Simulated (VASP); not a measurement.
# PtSe2 (Fm-3m) in VASP: single point with r2SCAN+rVV10

Aim: the single point of PtSe2 with r2SCAN+rVV10.

All numbers are computed with VASP 6.6.1; they aren't measurements. Logs are shortened: lines on timing, memory, paths and dates and some standing lists are left out, and cuts for length are marked.

### 1 The cell of the first run

It takes space group Fm-3m (No. 225, cubic). The conventional cell has a = 6.237 Å, b = 6.237 Å, c = 6.237 Å, α = 90.00°, β = 90.00°, γ = 90.00°. Within 3.6 Å of Pt (site symmetry m-3m) lie 8 Se at 2.70 Å. Se (site symmetry -43m) has 4 Pt at 2.70 Å and 6 Se at 3.12 Å within 3.6 Å.

### 2 Single point, r2SCAN+rVV10

POSCAR

```
PtSe2
1.0
    0.0000000000      3.1184899059      3.1184899059
    3.1184899059      0.0000000000      3.1184899059
    3.1184899059      3.1184899059      0.0000000000
Pt Se
1 2
Direct
    0.0000000000      0.0000000000      0.0000000000
    0.7500000000      0.7500000000      0.7500000000
    0.2500000000      0.2500000000      0.2500000000
```

INCAR.step1

```
SYSTEM = PtSe2
PREC = Accurate
ENCUT = 550
ISMEAR = -1
SIGMA = 0.03
LREAL = .False.
LASPH = .True.
NELM = 120
NBANDS = 18
GGA = PE
ALGO = Normal
EDIFF = 1E-5
LWAVE = .True.
LCHARG = .False.
GGA_COMPAT = .False.
```

INCAR.step2

```
SYSTEM = PtSe2
PREC = Accurate
ENCUT = 550
EDIFF = 1E-6
ISMEAR = -1
SIGMA = 0.03
LREAL = .False.
LASPH = .True.
NELM = 120
ALGO = Normal
ISIF = 2
LWAVE = .False.
LCHARG = .True.
METAGGA = R2SCAN
LMIXTAU = .True.
LUSE_VDW = .True.
IVDW_NL = 2
BPARAM = 11.95
CPARAM = 0.0093
LELF = .True.
LVHAR = .True.
NBANDS = 18
ISTART = 1
GGA_COMPAT = .False.
```

KPOINTS

```
Automatic mesh
0
Gamma
  8 8 8
  0 0 0
```

Potentials or basis: VASP PAW PBE potentials, release 64 (Pt, Se).

Command:

```bash
cat potpaw_PBE.64/Pt/POTCAR potpaw_PBE.64/Se/POTCAR > POTCAR
cp INCAR.step1 INCAR
mpirun -np 1 vasp_std > vasp.out
cp INCAR.step2 INCAR
mpirun -np 1 vasp_std > vasp.out
```

OUTCAR:

```text
SYSTEM = PtSe2
   PREC = Accurate
   ENCUT = 550
   EDIFF = 1E-6
   ISMEAR = -1
   LREAL = .False.
   LASPH = .True.
   NELM = 120
   ISIF = 2
   METAGGA = R2SCAN
   IVDW_NL = 2
   BPARAM = 11.95
   ISTART = 1

 ion  position               nearest neighbor table
   1  0.000  0.000  0.000-   2 2.70   2 2.70   2 2.70   3 2.70   3 2.70   3 2.70   3 2.70   2 2.70

   2  0.750  0.750  0.750-   1 2.70   1 2.70   1 2.70   1 2.70
   3  0.250  0.250  0.250-   1 2.70   1 2.70   1 2.70   1 2.70

  LATTYP: Found a face centered cubic cell.
 ALAT       =     6.2369798118

  Lattice vectors:

 A1 = (   0.0000000000,   3.1184899059,   3.1184899059)
 A2 = (   3.1184899059,   0.0000000000,   3.1184899059)
 A3 = (   3.1184899059,   3.1184899059,   0.0000000000)

Analysis of symmetry for initial positions (statically):
=====================================================================
 Subroutine PRICEL returns:
 Original cell was already a primitive cell.

 Routine SETGRP: Setting up the symmetry group for a
 face centered cubic supercell.

 Subroutine GETGRP returns: Found 48 space group operations
 (whereof 48 operations were pure point group operations)
 out of a pool of 48 trial point group operations.

The static configuration has the point symmetry O_h .

Analysis of symmetry for dynamics (positions and initial velocities):
=====================================================================
 Subroutine PRICEL returns:
 Original cell was already a primitive cell.

 Routine SETGRP: Setting up the symmetry group for a
 face centered cubic supercell.

 Subroutine GETGRP returns: Found 48 space group operations
 (whereof 48 operations were pure point group operations)
 out of a pool of 48 trial point group operations.

The dynamic configuration has the point symmetry O_h .

 Subroutine INISYM returns: Found 48 space group operations
 (whereof 48 operations are pure point group operations),
 and found     1 'primitive' translations

----------------------------------------------------------------------------------------

                                     Primitive cell

  volume of cell :      60.6545

  direct lattice vectors                    reciprocal lattice vectors
     0.000000000  3.118489906  3.118489906    -0.160334013  0.160334013  0.160334013
     3.118489906  0.000000000  3.118489906     0.160334013 -0.160334013  0.160334013
     3.118489906  3.118489906  0.000000000     0.160334013  0.160334013 -0.160334013

  length of vectors
     4.410210719  4.410210719  4.410210719     0.277706656  0.277706656  0.277706656

  position of ions in fractional coordinates (direct lattice)
     0.000000000  0.000000000  0.000000000
     0.750000000  0.750000000  0.750000000
     0.250000000  0.250000000  0.250000000

  ion indices of the primitive-cell ions
   primitive index   ion index
                 1           1
                 2           2
                 3           3

----------------------------------------------------------------------------------------

 KPOINTS: Automatic mesh

Automatic generation of k-mesh.
 Grid dimensions read from file:
 generate k-points for:    8    8    8

 Generating k-lattice:

  Cartesian coordinates                     Fractional coordinates (reciprocal lattice)
    -0.020041752  0.020041752  0.020041752     0.125000000  0.000000000  0.000000000
     0.020041752 -0.020041752  0.020041752     0.000000000  0.125000000  0.000000000
     0.020041752  0.020041752 -0.020041752     0.000000000  0.000000000  0.125000000

  Length of vectors
     0.034713332  0.034713332  0.034713332

  Shift w.r.t. Gamma in fractional coordinates (k-lattice)
     0.000000000  0.000000000  0.000000000

 Subroutine IBZKPT returns following result:
 ===========================================

 Found     29 irreducible k-points:

 Following reciprocal coordinates:
            Coordinates               Weight
  0.000000  0.000000  0.000000      1.000000
  0.125000  0.000000  0.000000      8.000000
  0.250000  0.000000  0.000000      8.000000
  0.375000  0.000000  0.000000      8.000000
  0.500000  0.000000  0.000000      4.000000
  0.125000  0.125000  0.000000      6.000000
[... 16 lines left out ...]
  0.500000  0.250000  0.125000     48.000000
 -0.375000  0.250000  0.125000     24.000000
 [... further k-points ...]
   k-points           NKPTS =     29   k-points in BZ     NKDIM =     29   number of bands    NBANDS=     18
   number of dos      NEDOS =    301   number of ions     NIONS =      3
   total plane-waves  NPLWV =  46656
   dimension x,y,z NGX =    36 NGY =   36 NGZ =   36
   dimension x,y,z NGXF=    72 NGYF=   72 NGZF=   72
   ions per type =               1   2
   NGX,Y,Z   is equivalent  to a cutoff of  13.57, 13.57, 13.57 a.u.
   NGXF,Y,Z  is equivalent  to a cutoff of  27.14, 27.14, 27.14 a.u.
 SYSTEM =  PtSe2
   PREC   = accura    normal or accurate (medium, high low for compatibility)
   ISTART =      1    job   : 0-new  1-cont  2-samecut
   ICHARG =      0    charge: 1-file 2-atom 10-const
   ISPIN  =      1    spin polarized calculation?
   LNONCOLLINEAR =      F non collinear calculations
   LSORBIT =      F    spin-orbit coupling
   LASPH  =      T    aspherical Exc in radial PAW
   ENCUT  =  550.0 eV  40.42 Ry    6.36 a.u.   8.43  8.43  8.43*2*pi/ulx,y,z
   NELM   =    120;   NELMIN=  2; NELMDL=  0     # of ELM steps
   EDIFF  = 0.1E-05   stopping-criterion for ELM
   LREAL  =      F    real-space projection
   EDIFFG = 0.1E-04   stopping-criterion for IOM
   NSW    =      0    number of steps for IOM
   IBRION =     -1    ionic relax: 0-MD 1-quasi-New 2-CG
   NFREE  =      0    steps in history (QN), initial steepest desc. (CG)
   ISIF   =      2    stress and relaxation
   ISYM   =      2    0-nonsym 1-usesym 2-fastsym
   POTIM  = 0.5000    time-step for ionic-motion
   TEBEG  =    0.0;   TEEND  =   0.0 temperature during run
   PSTRESS=    0.0 pullay stress
   NELECT =      22.0000    total number of electrons
   NUPDOWN=      -1.0000    fix difference up-down
   EMIN   =  10.00;   EMAX   =-10.00  energy-range for DOS
   EFERMI =   0.00;   METHOD = LEGACY
   ISMEAR =    -1;   SIGMA  =   0.03  broadening in eV -4-tet -1-fermi 0-gaus
   EFERMI_NEDOS =   21; number of points for ismear=-14 and -15
   IALGO  =     38    algorithm
   IMIX   =      4    mixing-type and parameters
     AMIX     =   0.40;   BMIX     =  1.00
     AMIX_MAG =   1.60;   BMIX_MAG =  1.00
  volume/ion in A,a.u.               =      20.22       136.44
  Fermi-wavevector in a.u.,A,eV,Ry     =   1.167512  2.206278 18.545890  1.363084
  Thomas-Fermi vector in A             =   2.304011
   LORBIT       =      0    0 simple, 1 ext, 2 COOP (PROOUT), +10 PAW based schemes
   METAGGA = R2SCAN    functional components
   LHFCALC =     F    Hartree Fock is set to
   AEXX    =    0.0000 exact exchange contribution
   IVDW_NL    =     2    kernel type
   BPARAM     =11.9500
   IVDW    =     0    specifies the selected vdW correction
   LEPSILON=     F    determine dielectric tensor
   LRPA    =     F    only Hartree local field effects (RPA)
 non-spin polarized calculation
  energy-cutoff  :      550.00
  volume of cell :       60.65
 maximum number of plane-waves:      1807
 NGX is ok and might be reduce to    36

 number of electron      22.0000001 magnetization

 Free energy of the ion-electron system (eV)
  ---------------------------------------------------
  ext. energy  EPLUGINS =         0.00000000
  ---------------------------------------------------
  free energy    TOTEN  =       -79.20498700 eV

  energy without entropy =      -79.18755687  energy(sigma->0) =      -79.19627193

 E-fermi :   6.9829     XC(G=0): -11.4491

 val. band max:        6.9697748712   @ k =  -0.1250   0.1250   0.0000
 cond. band min:       6.9909825000   @ k =   0.2500   0.0000   0.0000
 fundamental gap:      0.0212076288
 Fermi energy:         6.9828971759

 k-point     1 :       0.0000    0.0000    0.0000
  band No.  band energies     occupation
      1     -10.0559      2.00000
      2      -5.8119      2.00000
      3      -0.3256      2.00000
      4      -0.3256      2.00000
      5      -0.3256      2.00000
      6       2.7418      2.00000
[... 10 lines left out ...]
     17      10.3660      0.00000
     18      14.3605      0.00000

 k-point     2 :       0.1250    0.0000    0.0000
  band No.  band energies     occupation
      1      -9.9155      2.00000
      2      -6.0780      2.00000
      3      -0.2300      2.00000
      4      -0.2300      2.00000
      5       0.1041      2.00000
      6       2.6358      2.00000
[... 10 lines left out ...]
     17      11.2191      0.00000
     18      15.3136      0.00000

 k-point     3 :       0.2500    0.0000    0.0000
  band No.  band energies     occupation
      1      -9.5151      2.00000
      2      -6.6894      2.00000
      3       0.0202      2.00000
      4       0.0202      2.00000
      5       1.1329      2.00000
      6       2.4562      2.00000
[... 10 lines left out ...]
     17      13.0534      0.00000
     18      16.3969      0.00000

 k-point     4 :       0.3750    0.0000    0.0000
  band No.  band energies     occupation
      1      -8.9202      2.00000
      2      -7.4051      2.00000
      3       0.2978      2.00000
      4       0.2978      2.00000
      5       1.4203      2.00000
      6       2.3040      2.00000
[... 375 lines left out ...]
      4       0.2838      2.00000
      5       0.7702      2.00000
      6       2.1524      2.00000
[... 10 lines left out ...]
     17      14.3816      0.00000
     18      15.7024      0.00000

 k-point    23 :       0.5000    0.2500    0.1250
  band No.  band energies     occupation
      1      -8.6677      2.00000
      2      -7.4917      2.00000
      3      -0.1594      2.00000
      4       0.0168      2.00000
      5       0.6911      2.00000
      6       1.9406      2.00000
[... 10 lines left out ...]
     17      15.3193      0.00000
     18      16.0232      0.00000

 k-point    24 :      -0.3750    0.2500    0.1250
  band No.  band energies     occupation
      1      -8.1677      2.00000
      2      -7.9672      2.00000
      3      -0.3754      2.00000
      4      -0.0968      2.00000
      5       0.8494      2.00000
      6       1.9898      2.00000
[... 10 lines left out ...]
     17      15.4824      0.00000
     18      16.4579      0.00000

 [... further k-points ...]

------------------------ aborting loop because EDIFF is reached ----------------------------------------

  FORCE on cell =-STRESS in cart. coord.  units (eV):
  Direction    XX          YY          ZZ          XY          YZ          ZX
  --------------------------------------------------------------------------------------
  -------------------------------------------------------------------------------------
  Total        0.1030079      0.1030079      0.1030079      0.0000000     -0.0000000      0.0000000
  in kB        2.7209347      2.7209347      2.7209347      0.0000000     -0.0000000      0.0000000
  external PRESSURE =       2.7209347 kB  Pullay stress =       0.0000000 kB

 VOLUME and BASIS-vectors are now :
 -----------------------------------------------------------------------------
  energy-cutoff  :      550.00
  volume of cell :       60.65
      direct lattice vectors                 reciprocal lattice vectors
     0.000000000  3.118489906  3.118489906    -0.160334013  0.160334013  0.160334013
     3.118489906  0.000000000  3.118489906     0.160334013 -0.160334013  0.160334013
     3.118489906  3.118489906  0.000000000     0.160334013  0.160334013 -0.160334013

 POSITION                                       TOTAL-FORCE (eV/Angst)
 -----------------------------------------------------------------------------------
      0.00000      0.00000      0.00000         0.000000      0.000000     -0.000000
      4.67773      4.67773      4.67773        -0.000000     -0.000000      0.000000
      1.55924      1.55924      1.55924         0.000000      0.000000     -0.000000
 -----------------------------------------------------------------------------------
    total drift:                               -0.000000      0.000000      0.000000

  FREE ENERGIE OF THE ION-ELECTRON SYSTEM (eV)
  ---------------------------------------------------
  free  energy   TOTEN  =       -79.2049870025 eV

  energy  without entropy=      -79.1875568657  energy(sigma->0) =      -79.19627193
```

Run time: 2.6 min. Hardware: 1 thread of Intel Xeon 8481C, shared host; peak memory 0.4 GiB.

What came out:

| Quantity | Value |
| --- | --- |
| Free energy | -79.2050 eV |
| Pressure | 0.3 GPa |
| Band gap on the k mesh | zero (bands 11 and 12 overlap by 0.45 eV) |

Caveat: the PAW data sets were made with another functional, which shifts forces and pressure a little; spin-orbit coupling is left out, which moves the levels of the heavy elements.

The gap in the log of VASP goes by the Fermi energy; the results here count the filled bands.